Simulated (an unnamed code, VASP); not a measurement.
Two plane-wave programs on NiO2

INCAR

```
ALGO = Normal
EDIFF = 1E-6
ENCUT = 700
GGA = PS
GGA_COMPAT = F
ISIF = 2
ISMEAR = -1
ISPIN = 2
LASPH = T
LCHARG = F
LMAXMIX = 4
LORBIT = 11
LREAL = F
LWAVE = F
MAGMOM = 1 0 0
NBANDS = 26
NELM = 200
PREC = Accurate
SIGMA = 0.05
```

KPOINTS

```
k-points
0
Gamma
  11 11 6
```

File POSCAR:

```
NiO2
1.0
    2.7987818650      0.0000000000      0.0000000000
   -1.3993909325      2.4238161948      0.0000000000
    0.0000000000      0.0000000000      4.6182730000
Ni O
1 2
Direct
    0.0000000000      0.0000000000      0.5000000000
    0.3333333333      0.6666666667      0.2939610000
    0.6666666667      0.3333333333      0.7060390000
```

input.yaml

```yaml
crystal:
  lattice:
    - [2.798781865, 0.0, 0.0]
    - [-1.3993909325, 2.4238161948, 0.0]
    - [0.0, 0.0, 4.618273]
  atoms:
    - { symbol: Ni, position: [0.0, 0.0, 0.5], spin: 1.0 }
    - { symbol: O, position: [0.3333333333, 0.6666666667, 0.293961] }
    - { symbol: O, position: [0.6666666667, 0.3333333333, 0.706039] }
hamiltonian:
  xc: pbesol
  pseudopotentials: { kind: paw }
magnetization:
  spin_polarized: true
kpoints:
  mp_grid: { grid: [11, 11, 6] }
scf:
  occupations: { method: fermi_dirac, width: 0.05 }
output:
  forces: true
  stress: true
  eigenvalues: true
```

Alike in both runs: task single point; functional PBEsol; k mesh 11 × 11 × 6; occupations fermi-dirac, width 0.05 eV; collinear spin.

```csv
,VASP,unnamed code
version,VASP 6.6.1,unnamed code
potentials or method,"VASP PAW PBE potentials, release 64 (Ni_sv_GW, O)",unnamed-code PAW
plane-wave cutoff (eV),700,420
valence electrons in the cell,30,30
```

VASP gave:

| Quantity | Value |
| --- | --- |
| gap on the k mesh at the Fermi level (eV) | 0.88 |
| least direct gap on the mesh (eV) | 1.14 |
| pressure (GPa) | -4.7 |
| traceless stress, the component that is largest in VASP (GPa) | 0.02 |
| rms of the force components (eV/Å) | 0.205 |
| net moment per atom (μB) | 0.00 |

**Question.** Which values does the unnamed code return?

**Answer.** gap on the k mesh at the Fermi level (eV): 0.89; least direct gap on the mesh (eV): 1.15; pressure (GPa): -4.6; traceless stress, the component that is largest in VASP (GPa): 0.43; rms of the force components (eV/Å): 0.224; net moment per atom (μB): 0.00.

VASP's potentials were made for PBE, not for PBEsol. Atom by atom the forces differ by 0.018 eV/Å (rms over components).

Noted on the unnamed code's run: odd divisions of the mesh miss points on the zone boundary, where band edges often lie, so the gap on the mesh can be too wide.

Time and hardware:

|  | VASP | unnamed code |
| --- | --- | --- |
| wall time | not given | 3.9 s |
| run on | 1 core | 2 threads |
| processor | AMD EPYC 7R43 (Zen 3) | Arm Neoverse V2 |
| launch command | `mpirun -np 1 vasp_std > vasp.out` | `dft run input.yaml --threads 2 --pin off --max-ram 5632MiB --backend cpu --events-out ev --progress --plain --runs-dir out` |

Each time is that of a single run on a shared host, so it is rough. A run may also have computed things that aren't shown. The unnamed code was a development build.
